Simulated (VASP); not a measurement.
# Cu: single point with LDA

Cu:

```xyz
1
Lattice="-1.3977 1.3977 1.3977 1.3977 -1.3977 1.3977 1.3977 1.3977 -1.3977" Properties=species:S:1:pos:R:3 pbc="T T T"
Cu    0.0000    0.0000    0.0000
```

This isn't the form of Cu at room conditions, which is fcc.

* Program: VASP 6.6.1
* Task: single point
* Functional: LDA
* Potentials or basis: VASP PAW LDA potentials, release 64 (Cu)
* Cutoff: 600 eV
* k mesh: 10 × 10 × 10
* Occupations: gaussian, width 0.1 eV
* Spin: no spin polarisation
* Dipole correction: no
* Further INCAR settings: ALGO = Normal; EDIFF = 1e-06; NBANDS = 12

```yaml
Pressure: 0.8 GPa
Band_gap_on_the_k_mesh: zero (an odd number of electrons rules out a gap without spin polarisation)
```

Levels at points of the mesh, in eV from the Fermi level:
```tsv
k point	band 3	band 4	band 5	band 6	band 7	band 8
(0.00, 0.00, 0.00)	-3.48	-3.48	-2.33	-2.33	25.83	25.83
(0.50, 0.00, 0.00)	-2.37	-2.20	-1.50	-0.83	4.70	18.10
(0.50, 0.50, 0.50)	-1.69	-1.69	-1.69	8.44	8.44	8.44
```

It took 5.2 s on 1 thread of Intel Xeon 8481C, on a shared host, peak memory 0.12 GiB.
